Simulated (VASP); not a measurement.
Write the native input for VASP 6.6.1 that does the following.

* Task: single point
* Functional: r2SCAN
* Potentials or basis: VASP PAW PBE potentials, release 64 (Zn, S)
* Cutoff: 550 eV
* k mesh: 7 × 7 × 7
* Occupations: gaussian, width 0.01 eV
* Spin: no spin polarisation
* Dipole correction: no
* Further INCAR settings: ALGO = Normal; EDIFF = 1e-06; NBANDS = 16

Crystal: ZnS.

```
CELL_PARAMETERS angstrom
0.00000 2.70200 2.70200
2.70200 0.00000 2.70200
2.70200 2.70200 0.00000
ATOMIC_POSITIONS crystal
Zn 0.25000 0.25000 0.25000
S 0.00000 0.00000 0.00000
```

One way to write it, as run:

POSCAR

```
ZnS
1.0
    0.0000000000      2.7020000000      2.7020000000
    2.7020000000      0.0000000000      2.7020000000
    2.7020000000      2.7020000000      0.0000000000
Zn S
1 1
Direct
    0.2500000000      0.2500000000      0.2500000000
    0.0000000000      0.0000000000      0.0000000000
```

INCAR.step1

```
SYSTEM = ZnS
PREC = Accurate ; ENCUT = 550
ISMEAR = 0 ; SIGMA = 0.01
LREAL = .FALSE. ; LASPH = .TRUE.
NELM = 120 ; NBANDS = 16
GGA = PE ; ALGO = Normal
EDIFF = 1E-5 ; LWAVE = .TRUE.
LCHARG = .FALSE. ; GGA_COMPAT = .FALSE.
```

INCAR.step2

```
SYSTEM = ZnS
PREC = Accurate ; ENCUT = 550
EDIFF = 1E-6 ; ISMEAR = 0
SIGMA = 0.01 ; LREAL = .FALSE.
LASPH = .TRUE. ; NELM = 120
ALGO = Normal ; ISIF = 2
LWAVE = .FALSE. ; LCHARG = .FALSE.
METAGGA = R2SCAN ; LMIXTAU = .TRUE.
NBANDS = 16 ; ISTART = 1
GGA_COMPAT = .FALSE.
```

KPOINTS

```
Automatic mesh
0
G
  7 7 7
  0 0 0
```

Potentials or basis: VASP PAW PBE potentials, release 64 (Zn, S).

Command:

```bash
$ cat potpaw_PBE.64/Zn/POTCAR potpaw_PBE.64/S/POTCAR > POTCAR
$ cp INCAR.step1 INCAR
$ mpirun -np 1 vasp_std > vasp.out
$ cp INCAR.step2 INCAR
$ mpirun -np 1 vasp_std > vasp.out
```

Results of the run:

| Property | Result |
| --- | --- |
| Pressure | -0.6 GPa |
| Band gap on the k mesh | 2.67 eV |

Caveat: the PAW data sets were made with another functional, which shifts forces and pressure a little.

Wall time 65 s on 1 thread of Intel(R) Xeon(R) Processor (Emerald Rapids), on a shared host, peak memory 0.17 GiB.
